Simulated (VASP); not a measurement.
# WS2 (R3m) in VASP: further runs

The runs below take WS2 through single point, relaxation of cell and atoms, with PBEsol.

Program: VASP 6.6.1. These are calculated values, not measurements. Logs are shortened: lines on timing, memory, paths and dates and some standing lists are left out, and cuts for length are marked.

### 1 The cell of the first run

Symmetry: R3m, No. 160, trigonal system. The conventional cell has a = 3.148 Å, b = 3.148 Å, c = 19.096 Å, α = 90.00°, β = 90.00°, γ = 120.00°. W (site symmetry 3m) has 6 S at 2.40 Å and 6 W at 3.15 Å within 3.2 Å. S (site symmetry 3m) has 3 W at 2.40 Å and 7 S at 3.13 to 3.15 Å within 3.2 Å. Within 3.2 Å of S (site symmetry 3m) lie 3 W at 2.40 Å and 7 S at 3.13 to 3.15 Å.

### 2 Single point, PBEsol

Contents of INCAR:

```
SYSTEM = WS2
  PREC = Accurate
  ENCUT = 520
  EDIFF = 1E-7
  ISMEAR = -1
  SIGMA = 0.03
  LREAL = .False.
  LASPH = .True.
  NELM = 60
  ALGO = Normal
  ISIF = 2
  LWAVE = .False.
  LCHARG = .False.
  GGA = PS
  NBANDS = 20
```

Contents of KPOINTS:

```
Automatic mesh
0
Gamma
  8 8 8
  0 0 0
```

Contents of POSCAR:

```
WS2
1.0
    1.5737559294      0.9086084095      6.3652657084
   -1.5737559294      0.9086084095      6.3652657084
    0.0000000000     -1.8172168190      6.3652657084
W S
1 2
Direct
   -0.0000062150     -0.0000062150     -0.0000062150
    0.4153927737      0.4153927737      0.4153927737
    0.2512801080      0.2512801080      0.2512801080
```

Potentials or basis: VASP PAW PBE potentials, release 64 (W_sv, S).

Launch:

```bash
$ cat potpaw_PBE.64/W_sv/POTCAR potpaw_PBE.64/S/POTCAR > POTCAR
$ mpirun -np 1 vasp_std > vasp.out
```

OUTCAR:

```text
SYSTEM = WS2
   PREC = Accurate
   ENCUT = 520
   EDIFF = 1E-7
   ISMEAR = -1
   LREAL = .False.
   LASPH = .True.
   NELM = 60
   ISIF = 2
   GGA = PS

 ion  position               nearest neighbor table
   1  1.000  1.000  1.000-   3 2.40   3 2.40   3 2.40   2 2.40   2 2.40   2 2.40
   2  0.415  0.415  0.415-   1 2.40   1 2.40   1 2.40
   3  0.251  0.251  0.251-   1 2.40   1 2.40   1 2.40

  LATTYP: Found a trigonal (rhomboedric) cell.
 ALAT       =     6.6195834088
 COS(alpha) =     0.8869570619

  Lattice vectors:

 A1 = (   1.5737559294,   0.9086084095,   6.3652657084)
 A2 = (  -1.5737559294,   0.9086084095,   6.3652657084)
 A3 = (   0.0000000000,  -1.8172168190,   6.3652657084)

Analysis of symmetry for initial positions (statically):
=====================================================================
 Subroutine PRICEL returns:
 Original cell was already a primitive cell.

 Routine SETGRP: Setting up the symmetry group for a
 trigonal (rhombohedral) supercell.

 Subroutine GETGRP returns: Found  6 space group operations
 (whereof  6 operations were pure point group operations)
 out of a pool of 12 trial point group operations.

The static configuration has the point symmetry C_3v.

Analysis of symmetry for dynamics (positions and initial velocities):
=====================================================================
 Subroutine PRICEL returns:
 Original cell was already a primitive cell.

 Routine SETGRP: Setting up the symmetry group for a
 trigonal (rhombohedral) supercell.

 Subroutine GETGRP returns: Found  6 space group operations
 (whereof  6 operations were pure point group operations)
 out of a pool of 12 trial point group operations.

The dynamic configuration has the point symmetry C_3v.

 Subroutine INISYM returns: Found  6 space group operations
 (whereof  6 operations are pure point group operations),
 and found     1 'primitive' translations

----------------------------------------------------------------------------------------

                                     Primitive cell

  volume of cell :      54.6112

  direct lattice vectors                    reciprocal lattice vectors
     1.573755929  0.908608409  6.365265708     0.317711273  0.183430689  0.052367544
    -1.573755929  0.908608409  6.365265708    -0.317711273  0.183430689  0.052367544
     0.000000000 -1.817216819  6.365265708     0.000000000 -0.366861378  0.052367544

  length of vectors
     6.619583409  6.619583409  6.619583409     0.370580127  0.370580127  0.370580127

  position of ions in fractional coordinates (direct lattice)
     0.999993785  0.999993785  0.999993785
     0.415392774  0.415392774  0.415392774
     0.251280108  0.251280108  0.251280108

  ion indices of the primitive-cell ions
   primitive index   ion index
                 1           1
                 2           2
                 3           3

----------------------------------------------------------------------------------------

 KPOINTS: Automatic mesh

Automatic generation of k-mesh.
 Grid dimensions read from file:
 generate k-points for:    8    8    8

 Generating k-lattice:

  Cartesian coordinates                     Fractional coordinates (reciprocal lattice)
     0.039713909  0.022928836  0.006545943     0.125000000  0.000000000  0.000000000
    -0.039713909  0.022928836  0.006545943     0.000000000  0.125000000  0.000000000
     0.000000000 -0.045857672  0.006545943     0.000000000  0.000000000  0.125000000

  Length of vectors
     0.046322516  0.046322516  0.046322516

  Shift w.r.t. Gamma in fractional coordinates (k-lattice)
     0.000000000  0.000000000  0.000000000

 Subroutine IBZKPT returns following result:
 ===========================================

 Found     65 irreducible k-points:

 Following reciprocal coordinates:
            Coordinates               Weight
  0.000000  0.000000  0.000000      1.000000
  0.125000  0.000000 -0.000000      6.000000
  0.250000  0.000000 -0.000000      6.000000
  0.375000  0.000000 -0.000000      6.000000
  0.500000  0.000000 -0.000000      3.000000
  0.125000  0.125000 -0.000000      6.000000
[... 16 lines left out ...]
  0.250000  0.125000  0.125000      6.000000
  0.375000  0.125000  0.125000      6.000000
 [... further k-points ...]
   k-points           NKPTS =     65   k-points in BZ     NKDIM =     65   number of bands    NBANDS=     20
   number of dos      NEDOS =    301   number of ions     NIONS =      3
   total plane-waves  NPLWV = 125000
   dimension x,y,z NGX =    50 NGY =   50 NGZ =   50
   dimension x,y,z NGXF=   100 NGYF=  100 NGZF=  100
   ions per type =               1   2
   NGX,Y,Z   is equivalent  to a cutoff of  12.56, 12.56, 12.56 a.u.
   NGXF,Y,Z  is equivalent  to a cutoff of  25.11, 25.11, 25.11 a.u.
 SYSTEM =  WS2
   PREC   = accura    normal or accurate (medium, high low for compatibility)
   ISTART =      0    job   : 0-new  1-cont  2-samecut
   ICHARG =      2    charge: 1-file 2-atom 10-const
   ISPIN  =      1    spin polarized calculation?
   LNONCOLLINEAR =      F non collinear calculations
   LSORBIT =      F    spin-orbit coupling
   LASPH  =      T    aspherical Exc in radial PAW
   ENCUT  =  520.0 eV  38.22 Ry    6.18 a.u.  12.31 12.31 12.31*2*pi/ulx,y,z
   NELM   =     60;   NELMIN=  2; NELMDL= -5     # of ELM steps
   EDIFF  = 0.1E-06   stopping-criterion for ELM
   LREAL  =      F    real-space projection
   EDIFFG = 0.1E-05   stopping-criterion for IOM
   NSW    =      0    number of steps for IOM
   IBRION =     -1    ionic relax: 0-MD 1-quasi-New 2-CG
   NFREE  =      0    steps in history (QN), initial steepest desc. (CG)
   ISIF   =      2    stress and relaxation
   ISYM   =      2    0-nonsym 1-usesym 2-fastsym
   POTIM  = 0.5000    time-step for ionic-motion
   TEBEG  =    0.0;   TEEND  =   0.0 temperature during run
   PSTRESS=    0.0 pullay stress
   NELECT =      26.0000    total number of electrons
   NUPDOWN=      -1.0000    fix difference up-down
   EMIN   =  10.00;   EMAX   =-10.00  energy-range for DOS
   EFERMI =   0.00;   METHOD = LEGACY
   ISMEAR =    -1;   SIGMA  =   0.03  broadening in eV -4-tet -1-fermi 0-gaus
   EFERMI_NEDOS =   21; number of points for ismear=-14 and -15
   IALGO  =     38    algorithm
   IMIX   =      4    mixing-type and parameters
     AMIX     =   0.40;   BMIX     =  1.00
     AMIX_MAG =   1.60;   BMIX_MAG =  1.00
  volume/ion in A,a.u.               =      18.20       122.84
  Fermi-wavevector in a.u.,A,eV,Ry     =   1.278317  2.415669 22.233211  1.634095
  Thomas-Fermi vector in A             =   2.410867
   LORBIT       =      0    0 simple, 1 ext, 2 COOP (PROOUT), +10 PAW based schemes
   GGA     = PS    functional components
   LHFCALC =     F    Hartree Fock is set to
   AEXX    =    0.0000 exact exchange contribution
   IVDW    =     0    specifies the selected vdW correction
   LEPSILON=     F    determine dielectric tensor
   LRPA    =     F    only Hartree local field effects (RPA)
 non-spin polarized calculation
  energy-cutoff  :      520.00
  volume of cell :       54.61
 maximum number of plane-waves:      1486
 NGX is ok and might be reduce to    50
   NGX = 25   NGY = 25   NGZ = 25

 number of electron      26.0000001 magnetization

 Free energy of the ion-electron system (eV)
  ---------------------------------------------------
  ext. energy  EPLUGINS =         0.00000000
  ---------------------------------------------------
  free energy    TOTEN  =       -25.27342378 eV

  energy without entropy =      -25.27342378  energy(sigma->0) =      -25.27342378

 E-fermi :   7.5876     XC(G=0): -10.9146

 val. band max:        6.9279128914   @ k =   0.5000   0.5000   0.5000
 cond. band min:       8.2420895281   @ k =  -0.2500   0.1250   0.0000
 fundamental gap:      1.3141766366
 Fermi energy:         7.5876020873

 k-point     1 :       0.0000    0.0000    0.0000
  band No.  band energies     occupation
      1     -67.4984      2.00000
      2     -31.7765      2.00000
      3     -31.5826      2.00000
      4     -31.5826      2.00000
      5      -8.5645      2.00000
      6      -6.6512      2.00000
[... 12 lines left out ...]
     19      14.9308      0.00000
     20      14.9998      0.00000

 k-point     2 :       0.1250    0.0000   -0.0000
  band No.  band energies     occupation
      1     -67.4955      2.00000
      2     -31.7662      2.00000
      3     -31.6394      2.00000
      4     -31.5958      2.00000
      5      -8.2945      2.00000
      6      -6.5668      2.00000
[... 12 lines left out ...]
     19      15.1966      0.00000
     20      15.9245      0.00000

 k-point     3 :       0.2500    0.0000   -0.0000
  band No.  band energies     occupation
      1     -67.4885      2.00000
      2     -31.7741      2.00000
      3     -31.7413      2.00000
      4     -31.6273      2.00000
      5      -7.5740      2.00000
      6      -6.3432      2.00000
[... 12 lines left out ...]
     19      15.2665      0.00000
     20      15.6405      0.00000

 k-point     4 :       0.3750    0.0000   -0.0000
  band No.  band energies     occupation
      1     -67.4815      2.00000
      2     -31.9058      2.00000
      3     -31.7163      2.00000
      4     -31.6587      2.00000
      5      -6.6984      2.00000
      6      -6.0842      2.00000
[... 12 lines left out ...]
     19      13.9254      0.00000
     20      14.5470      0.00000

 k-point     5 :       0.5000    0.0000   -0.0000
  band No.  band energies     occupation
      1     -67.4786      2.00000
      2     -31.9595      2.00000
      3     -31.7059      2.00000
      4     -31.6716      2.00000
      5      -6.2527      2.00000
      6      -5.9654      2.00000
[... 12 lines left out ...]
     19      13.6250      0.00000
     20      14.3096      0.00000
[... 353 lines left out ...]
      6      -6.0370      2.00000
[... 12 lines left out ...]
     19      13.8013      0.00000
     20      15.0758      0.00000

 k-point    22 :       0.1250    0.1250    0.1250
  band No.  band energies     occupation
      1     -67.4984      2.00000
      2     -31.7765      2.00000
      3     -31.5826      2.00000
      4     -31.5826      2.00000
      5      -8.5447      2.00000
      6      -6.6939      2.00000
[... 12 lines left out ...]
     19      15.0080      0.00000
     20      15.0716      0.00000

 k-point    23 :       0.2500    0.1250    0.1250
  band No.  band energies     occupation
      1     -67.4955      2.00000
      2     -31.7662      2.00000
      3     -31.6394      2.00000
      4     -31.5958      2.00000
      5      -8.2628      2.00000
      6      -6.6293      2.00000
[... 12 lines left out ...]
     19      15.2775      0.00000
     20      15.9787      0.00000

 k-point    24 :       0.3750    0.1250    0.1250
  band No.  band energies     occupation
      1     -67.4885      2.00000
      2     -31.7741      2.00000
      3     -31.7413      2.00000
      4     -31.6273      2.00000
      5      -7.5352      2.00000
      6      -6.4053      2.00000
[... 12 lines left out ...]
     19      15.3006      0.00000
     20      15.6550      0.00000

 [... further k-points ...]
[... 5 lines left out ...]
  --------------------------------------------------------------------------------------
  -------------------------------------------------------------------------------------
  Total        0.0296226      0.0296226      0.0412824      0.0000000      0.0000000      0.0000000
  in kB        0.8690639      0.8690639      1.2111376      0.0000000      0.0000000      0.0000000
  external PRESSURE =       0.9830884 kB  Pullay stress =       0.0000000 kB

 VOLUME and BASIS-vectors are now :
 -----------------------------------------------------------------------------
  energy-cutoff  :      520.00
  volume of cell :       54.61
      direct lattice vectors                 reciprocal lattice vectors
     1.573755929  0.908608409  6.365265708     0.317711273  0.183430689  0.052367544
    -1.573755929  0.908608409  6.365265708    -0.317711273  0.183430689  0.052367544
     0.000000000 -1.817216819  6.365265708     0.000000000 -0.366861378  0.052367544

 POSITION                                       TOTAL-FORCE (eV/Angst)
 -----------------------------------------------------------------------------------
      0.00000      0.00000     19.09568         0.000000      0.000000     -0.000048
      0.00000      0.00000      7.93226         0.000000     -0.000000      0.016485
      0.00000      0.00000      4.79839         0.000000     -0.000000     -0.016437
 -----------------------------------------------------------------------------------
    total drift:                                0.000000      0.000000     -0.000050

  FREE ENERGIE OF THE ION-ELECTRON SYSTEM (eV)
  ---------------------------------------------------
  free  energy   TOTEN  =       -25.2734237785 eV

  energy  without entropy=      -25.2734237784  energy(sigma->0) =      -25.27342378
```

Wall time 5.2 min (1 thread of Intel Xeon Platinum 8488C (Sapphire Rapids), shared host); peak memory 0.36 GiB.

What came out:

```
Free energy            : -25.2734 eV
Pressure               : 0.1 GPa
Largest force          : 0.016 eV/Å
Band gap on the k mesh : 1.31 eV, indirect (least direct gap 2.36 eV)
```

Forces on the atoms (eV/Å):
```
W    0.000  0.000  0.000
S    0.000  0.000  0.016
S    0.000  0.000 -0.016
```

Caveat: the PAW data sets were made with another functional, which shifts forces and pressure a little; spin-orbit coupling is left out, which moves the levels of the heavy elements. A k mesh can miss the band edges.

(Part 1 of 2 ends here.)
